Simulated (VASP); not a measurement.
# ZnGe2N4 (P-4m2) in VASP: single point with PBE

Aim: the single point of ZnGe2N4 with PBE.

Program: VASP 6.6.1. These are calculated values, not measurements. Logs are shortened: lines on timing, memory, paths and dates and some standing lists are left out, and cuts for length are marked.

### 1 The cell of the first run

It takes space group P-4m2 (No. 115, tetragonal). The conventional cell has a = 2.982 Å, b = 2.982 Å, c = 8.048 Å, α = 90.00°, β = 90.00°, γ = 90.00°. Zn (site symmetry -4m2) has 4 N at 2.13 Å and 4 Ge at 2.88 Å and 4 Zn at 2.98 Å within 3.0 Å. Ge (site symmetry 2mm) has 8 N at 2.16 to 2.31 Å and 2 Zn at 2.88 Å and 4 Ge at 2.98 Å within 3.0 Å. N (site symmetry 2mm) has 2 Zn at 2.13 Å and 4 Ge at 2.31 Å within 2.8 Å. Within 2.8 Å of N (site symmetry -4m2) lie 4 N at 2.11 Å and 4 Ge at 2.16 Å. N (site symmetry -4m2) has 4 N at 2.11 Å and 4 Ge at 2.16 Å within 2.8 Å.

The cell was generated, and may not be a known phase.

### 2 Single point, PBE

Input file INCAR:

```
SYSTEM = ZnGe2N4
PREC = Accurate ; ENCUT = 600
EDIFF = 1E-6 ; ISMEAR = 0
SIGMA = 0.2 ; LREAL = .FALSE.
LASPH = .TRUE. ; NELM = 120
ALGO = Normal ; ISIF = 2
LWAVE = .FALSE. ; LCHARG = .FALSE.
GGA = PE ; NBANDS = 39
GGA_COMPAT = .FALSE.
```

Input file KPOINTS:

```
Automatic mesh
0
G
  5 5 2
  0 0 0
```

Input file POSCAR:

```
ZnGe2N4
1.0
    2.9823189396      0.0000000000      0.0000000000
    0.0000000000      2.9823189396      0.0000000000
    0.0000000000      0.0000000000      8.0484181151
Zn Ge N
1 2 4
Direct
    0.5000000000      0.5000000000      0.0000000000
    0.0000000000      0.5000000000      0.3054575091
    0.5000000000      0.0000000000      0.6945424909
    0.0000000000      0.5000000000      0.8107780883
    0.5000000000      0.0000000000      0.1892219117
    0.5000000000      0.5000000000      0.5000000000
    0.0000000000      0.0000000000      0.5000000000
```

Potentials or basis: VASP PAW PBE potentials, release 64 (Zn, Ge_d, N).

Run with:

```bash
> cat potpaw_PBE.64/Zn/POTCAR potpaw_PBE.64/Ge_d/POTCAR potpaw_PBE.64/N/POTCAR > POTCAR
> mpirun -np 1 vasp_std > vasp.out
```

OUTCAR:

```text
SYSTEM = ZnGe2N4
   PREC = Accurate
   ENCUT = 600
   EDIFF = 1E-6
   ISMEAR = 0
   LREAL = .FALSE.
   LASPH = .TRUE.
   NELM = 120
   ISIF = 2
   GGA = PE

 ion  position               nearest neighbor table
   1  0.500  0.500  0.000-   4 2.13   5 2.13   5 2.13   4 2.13   3 2.88   2 2.88   2 2.88   3 2.88

   2  0.000  0.500  0.305-   6 2.16   7 2.16   7 2.16   6 2.16   5 2.31   5 2.31   5 2.31   5 2.31
                             1 2.88   1 2.88
   3  0.500  0.000  0.695-   6 2.16   7 2.16   6 2.16   7 2.16   4 2.31   4 2.31   4 2.31   4 2.31
                             1 2.88   1 2.88
   4  0.000  0.500  0.811-   1 2.13   1 2.13   3 2.31   3 2.31   3 2.31   3 2.31
   5  0.500  0.000  0.189-   1 2.13   1 2.13   2 2.31   2 2.31   2 2.31   2 2.31
   6  0.500  0.500  0.500-   2 2.16   3 2.16   3 2.16   2 2.16
   7  0.000  0.000  0.500-   2 2.16   3 2.16   2 2.16   3 2.16

  LATTYP: Found a simple tetragonal cell.
 ALAT       =     2.9823189396
 C/A-ratio  =     2.6987113981

  Lattice vectors:

 A1 = (   2.9823189396,   0.0000000000,   0.0000000000)
 A2 = (   0.0000000000,   2.9823189396,   0.0000000000)
 A3 = (   0.0000000000,   0.0000000000,   8.0484181151)

Analysis of symmetry for initial positions (statically):
=====================================================================
 Subroutine PRICEL returns:
 Original cell was already a primitive cell.

 Routine SETGRP: Setting up the symmetry group for a
 simple tetragonal supercell.

 Subroutine GETGRP returns: Found  8 space group operations
 (whereof  8 operations were pure point group operations)
 out of a pool of 16 trial point group operations.

The static configuration has the point symmetry D_2d.

Analysis of symmetry for dynamics (positions and initial velocities):
=====================================================================
 Subroutine PRICEL returns:
 Original cell was already a primitive cell.

 Routine SETGRP: Setting up the symmetry group for a
 simple tetragonal supercell.

 Subroutine GETGRP returns: Found  8 space group operations
 (whereof  8 operations were pure point group operations)
 out of a pool of 16 trial point group operations.

The dynamic configuration has the point symmetry D_2d.

 Subroutine INISYM returns: Found  8 space group operations
 (whereof  8 operations are pure point group operations),
[... 93 lines left out ...]
   EDIFF  = 0.1E-05   stopping-criterion for ELM
   LREAL  =      F    real-space projection
   EDIFFG = 0.1E-04   stopping-criterion for IOM
   NSW    =      0    number of steps for IOM
   IBRION =     -1    ionic relax: 0-MD 1-quasi-New 2-CG
   NFREE  =      0    steps in history (QN), initial steepest desc. (CG)
   ISIF   =      2    stress and relaxation
   ISYM   =      2    0-nonsym 1-usesym 2-fastsym
   POTIM  = 0.5000    time-step for ionic-motion
   TEBEG  =    0.0;   TEEND  =   0.0 temperature during run
   PSTRESS=    0.0 pullay stress
   NELECT =      60.0000    total number of electrons
   NUPDOWN=      -1.0000    fix difference up-down
   EMIN   =  10.00;   EMAX   =-10.00  energy-range for DOS
   EFERMI =   0.00;   METHOD = LEGACY
   ISMEAR =     0;   SIGMA  =   0.20  broadening in eV -4-tet -1-fermi 0-gaus
   EFERMI_NEDOS =   21; number of points for ismear=-14 and -15
   IALGO  =     38    algorithm
   IMIX   =      4    mixing-type and parameters
     AMIX     =   0.40;   BMIX     =  1.00
     AMIX_MAG =   1.60;   BMIX_MAG =  1.00
  volume/ion in A,a.u.               =      10.23        69.01
  Fermi-wavevector in a.u.,A,eV,Ry     =   1.543544  2.916875 32.416262  2.382528
  Thomas-Fermi vector in A             =   2.649192
   LORBIT       =      0    0 simple, 1 ext, 2 COOP (PROOUT), +10 PAW based schemes
   GGA     = PE    functional components
   LHFCALC =     F    Hartree Fock is set to
   AEXX    =    0.0000 exact exchange contribution
   IVDW    =     0    specifies the selected vdW correction
   LEPSILON=     F    determine dielectric tensor
   LRPA    =     F    only Hartree local field effects (RPA)
 non-spin polarized calculation
 Gauss-broadening in eV      SIGMA  =   0.20
  energy-cutoff  :      600.00
  volume of cell :       71.58
 maximum number of plane-waves:      2414
 NGX is ok and might be reduce to    24

 number of electron      60.0000004 magnetization

 Free energy of the ion-electron system (eV)
  ---------------------------------------------------
  ext. energy  EPLUGINS =         0.00000000
  ---------------------------------------------------
  free energy    TOTEN  =       -35.21809352 eV

  energy without entropy =      -35.17740659  energy(sigma->0) =      -35.19775005

 E-fermi :   7.0921     XC(G=0): -12.3578

 val. band max:        6.3349173566   @ k =   0.0000   0.0000   0.0000
 cond. band min:       7.1218325484   @ k =   0.2000   0.0000   0.0000
 fundamental gap:      0.7869151918
 Fermi energy:         7.0921240269

 k-point     1 :       0.0000    0.0000    0.0000
  band No.  band energies     occupation
      1     -18.4839      2.00000
      2     -18.4764      2.00000
      3     -18.4295      2.00000
      4     -18.4168      2.00000
      5     -18.3916      2.00000
      6     -18.3916      2.00000
[... 493 lines left out ...]
     38      13.1632      0.00000
     39      13.8813      0.00000

------------------------ aborting loop because EDIFF is reached ----------------------------------------

  FORCE on cell =-STRESS in cart. coord.  units (eV):
  Direction    XX          YY          ZZ          XY          YZ          ZX
  --------------------------------------------------------------------------------------
  -------------------------------------------------------------------------------------
  Total       -0.1734135     -0.1734135      0.2828574      0.0000000     -0.0000000     -0.0000000
  in kB       -3.8812789     -3.8812789      6.3308116      0.0000000     -0.0000000     -0.0000000
  external PRESSURE =      -0.4772487 kB  Pullay stress =       0.0000000 kB

 VOLUME and BASIS-vectors are now :
 -----------------------------------------------------------------------------
  energy-cutoff  :      600.00
  volume of cell :       71.58
      direct lattice vectors                 reciprocal lattice vectors
     2.982318940  0.000000000  0.000000000     0.335309543  0.000000000  0.000000000
     0.000000000  2.982318940  0.000000000     0.000000000  0.335309543  0.000000000
     0.000000000  0.000000000  8.048418115     0.000000000  0.000000000  0.124248018

 POSITION                                       TOTAL-FORCE (eV/Angst)
 -----------------------------------------------------------------------------------
      1.49116      1.49116      0.00000        -0.000000     -0.000000      0.000000
      0.00000      1.49116      2.45845        -0.000000      0.000000     -0.001995
      1.49116      0.00000      5.58997        -0.000000      0.000000      0.001995
      0.00000      1.49116      6.52548        -0.000000      0.000000      0.006922
      1.49116      0.00000      1.52294        -0.000000      0.000000     -0.006922
      1.49116      1.49116      4.02421         0.000000      0.000000      0.000000
      0.00000      0.00000      4.02421        -0.000000      0.000000      0.000000
 -----------------------------------------------------------------------------------
    total drift:                                0.000000     -0.000000     -0.000000

  FREE ENERGIE OF THE ION-ELECTRON SYSTEM (eV)
  ---------------------------------------------------
  free  energy   TOTEN  =       -35.2180935187 eV

  energy  without entropy=      -35.1774065866  energy(sigma->0) =      -35.19775005
```

stdout:

```text
POSCAR found type information on POSCAR ZnGeN
 POSCAR found :  3 types and       7 ions
 scaLAPACK will be used
 LDA part: xc-table for (Slater+PW92), standard interpolation
 POSCAR, INCAR and KPOINTS ok, starting setup
 FFT: planning ... GRIDC
 FFT: planning ... GRID_SOFT
 FFT: planning ... GRID
 WAVECAR not read
 entering main loop
```

It took 64 s on 1 thread of Intel Xeon 8481C, shared host; peak memory 0.2 GiB.

What came out:

```
Free energy            : -35.2181 eV
Pressure               : 0.0 GPa
Largest force          : 0.007 eV/Å
Band gap on the k mesh : zero (bands 30 and 31 overlap by 2.19 eV)
```

Forces on the atoms (eV/Å):
```
Zn   0.000  0.000  0.000
Ge   0.000  0.000 -0.002
Ge   0.000  0.000  0.002
N    0.000  0.000  0.007
N    0.000  0.000 -0.007
N    0.000  0.000  0.000
N    0.000  0.000  0.000
```

Caveat: the k points lie up to 0.42 Å⁻¹ apart, too coarse for converged energies and pressures of a metal.

The gap in the log of VASP goes by the Fermi energy; the results here count the filled bands.